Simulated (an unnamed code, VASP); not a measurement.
**MnTl2Sb2: VASP beside the unnamed code**

Contents of POSCAR:

```
MnTl2Sb2
1.0
    0.0000000000      0.0000000000      6.3743820000
    7.1101280000      0.0000000000      0.0000000000
    3.5550640000      6.7851140000     -3.1871910000
Tl Sb Mn
4 4 2
Direct
    0.1464100000      0.1856900000      0.2928200000
    0.8535900000      0.8143100000      0.7071800000
    0.3535900000      0.4785100000      0.7071800000
    0.6464100000      0.5214900000      0.2928200000
    0.8990500000      0.2850500000      0.7981000000
    0.1009500000      0.7149500000      0.2019000000
    0.6009500000      0.0831500000      0.2019000000
    0.3990500000      0.9168500000      0.7981000000
    0.2500000000      0.0000000000      0.0000000000
    0.7500000000      0.0000000000      0.0000000000
```

INCAR.step1

```
ALGO = Normal
EDIFF = 1E-4
ENCUT = 520
GGA = PE
ISMEAR = -1
LASPH = True
LCHARG = False
LREAL = False
LWAVE = True
NBANDS = 60
NELM = 80
PREC = Accurate
SIGMA = 0.0825
```

Contents of INCAR.step2:

```
ALGO = Normal
EDIFF = 1E-6
ENCUT = 520
ISIF = 2
ISMEAR = -1
ISTART = 1
LASPH = True
LCHARG = False
LMIXTAU = True
LREAL = False
LWAVE = False
METAGGA = R2SCAN
NBANDS = 60
NELM = 80
PREC = Accurate
SIGMA = 0.0825
```

The input KPOINTS:

```
k-points
0
Gamma
  3 3 3
```

Input for the unnamed code:

```yaml
crystal:
  lattice:
    - [0.0, 0.0, 6.374382]
    - [7.110128, 0.0, 0.0]
    - [3.555064, 6.785114, -3.187191]
  atoms:
    - { symbol: Tl, position: [0.14641, 0.18569, 0.29282] }
    - { symbol: Tl, position: [0.85359, 0.81431, 0.70718] }
    - { symbol: Tl, position: [0.35359, 0.47851, 0.70718] }
    - { symbol: Tl, position: [0.64641, 0.52149, 0.29282] }
    - { symbol: Sb, position: [0.89905, 0.28505, 0.7981] }
    - { symbol: Sb, position: [0.10095, 0.71495, 0.2019] }
    - { symbol: Sb, position: [0.60095, 0.08315, 0.2019] }
    - { symbol: Sb, position: [0.39905, 0.91685, 0.7981] }
    - { symbol: Mn, position: [0.25, 0.0, 0.0] }
    - { symbol: Mn, position: [0.75, 0.0, 0.0] }
  symmetry: { tolerance: 0.0003 }
kpoints:
  mp_grid: { grid: [3, 3, 3], shift: [0, 0, 0] }
magnetization:
  spin_polarized: false
scf:
  occupations: { method: fermi_dirac, width: 0.0825 }
hamiltonian:
  pseudopotentials: { kind: paw }
  xc: r2scan
basis:
  ecutwfc: 500
output:
  forces: true
  stress: true
  eigenvalues: true
```

Alike in both runs: task single point; functional r2SCAN; k mesh 3 × 3 × 3; occupations fermi-dirac, width 0.0825 eV; no spin polarisation.

|  | VASP | unnamed code |
| --- | --- | --- |
| version | VASP 6.6.1 | unnamed code |
| potentials or method | VASP PAW PBE potentials, release 64 (Tl_d, Sb, Mn_pv) | PAW plane waves |
| plane-wave cutoff (eV) | 520 | 500 |
| valence electrons in the cell | 98 | 142 |

The unnamed code gave:

* gap on the k mesh at the Fermi level (eV): none
* pressure (GPa): -0.6
* traceless stress, the component that is largest in VASP (GPa): -1.53
* rms of the force components (eV/Å): 0.125

Problem. What did VASP give for the same quantities?

Solution. gap on the k mesh at the Fermi level (eV): none; pressure (GPa): -0.6; traceless stress, the component that is largest in VASP (GPa): -1.53; rms of the force components (eV/Å): 0.122.

VASP's potentials were made for PBE, not for r2SCAN. Atom by atom the forces differ by 0.003 eV/Å (rms over components). A gap of «none» marks a metal or a gap that the smearing closes. With one functional, cell and mesh, what is left measures potentials, basis and numerics. VASP's potentials hold 98 valence electrons a cell and the unnamed code's 142, so a difference there can come from the potentials and not from the codes.

The k mesh is coarse, so the values compare programs but aren't converged. Neither program's run includes spin-orbit coupling.

Run times:

|  | VASP | unnamed code |
| --- | --- | --- |
| wall time | not given | 36 s |
| run on | 1 core | 1 thread |
| processor | Intel Xeon 6975P-C (Granite Rapids) | Arm Neoverse V2 |
| launch command | `mpirun -np 1 vasp_std > vasp.out` | `dft run input.yaml --threads 1 --pin off --max-ram 2560MiB --backend cpu --events-out ev --progress --plain --runs-dir out` |

Each time is that of a single run on a shared host, so it is rough. A run may also have computed things that aren't shown. The unnamed code was a development build.
